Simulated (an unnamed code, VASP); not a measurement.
One calculation of Si12NO22, two programs

```
Si O N
1.0
    -2.45900    4.25911    5.40700
     4.91800    0.00000    5.40700
     4.91800    8.51823    0.00000
Si O N
12 22 1
Cartesian
  7.1039 8.5652 3.6969
  3.8200 2.0048 7.2374
  1.3829 2.3216 0.0662
  4.6870 4.0865 3.4354
  6.2107 6.2106 7.0945
  3.8051 6.4935 -0.0443
  -0.0882 4.2432 3.6269
  1.4124 6.5656 7.3464
  3.7252 6.3428 5.2915
  2.2842 8.4571 3.5073
  3.7370 10.5943 7.2508
  1.3266 2.2750 5.5257
  6.0904 9.5241 4.5268
  0.4097 1.7944 1.2645
  0.9163 3.6201 4.7325
  0.3352 7.0426 6.1718
  3.8161 3.1209 8.4283
  3.6501 5.1435 4.1723
  2.8164 6.0026 1.1554
  3.2113 9.1710 7.8191
  3.2120 7.7217 4.6119
  2.8285 11.0306 5.9694
  6.1788 7.4183 8.1897
  3.9791 5.4003 9.7727
  2.7890 6.0547 6.5987
  0.7998 4.8366 2.3989
  5.6382 3.5648 4.6734
  5.2518 6.5564 5.8261
  6.3032 9.6019 9.6282
  5.2922 10.4777 6.7998
  3.2739 9.1066 2.3934
  8.1721 7.8784 4.7178
  2.8625 2.4932 6.0134
  6.1152 7.4793 2.9935
  3.1464 0.8970 2.5784
```

Alike in both runs: functional PBE; dispersion D3(BJ); k mesh 2 × 2 × 2; occupations fermi-dirac, width 0.02 eV; collinear spin.

The unnamed code relaxed the structure, and its values are those at the end. VASP's run is a single point on that final structure, the one shown.

```csv
,VASP,unnamed code
version,VASP 6.6.1,unnamed code
potentials or method,"VASP PAW PBE potentials, release 64 (Si, O, N)","scalar-relativistic, plane waves, PAW"
plane-wave cutoff (eV),520,420
valence electrons in the cell,185,185
```

The unnamed code gave:

* rms of the force components (eV/Å): 0.003
* net moment per atom (μB): 0.03
* size of the moment on the site where the two differ most (μB): 0.51

Question: What did VASP give for the same quantities?

Answer: rms of the force components (eV/Å): 0.011; net moment per atom (μB): 0.03; size of the moment on the site where the two differ most (μB): 0.54.

Site moments also hang on the region over which each program counts them.

The k mesh is coarse, so the values compare programs but aren't converged.

Time and hardware:

|  | unnamed code | VASP |
| --- | --- | --- |
| wall time | 237 s | not given |
| run on | 4 threads | 4 cores (one MPI rank each) |
| processor | Arm Neoverse V2 | Intel Xeon Platinum 8488C (Sapphire Rapids) |
| launch command | `dft run input.yaml --threads 4 --pin off --max-ram 10240MiB --backend cpu --events-out ev --progress --plain --runs-dir out` | `mpirun -np 4 vasp_std > vasp.out` |

Each run was timed once on a host shared with other jobs, which can slow it. The unnamed code's time covers its whole relaxation, of 13 steps. The unnamed code was a development build. These times show the scale of the cost.
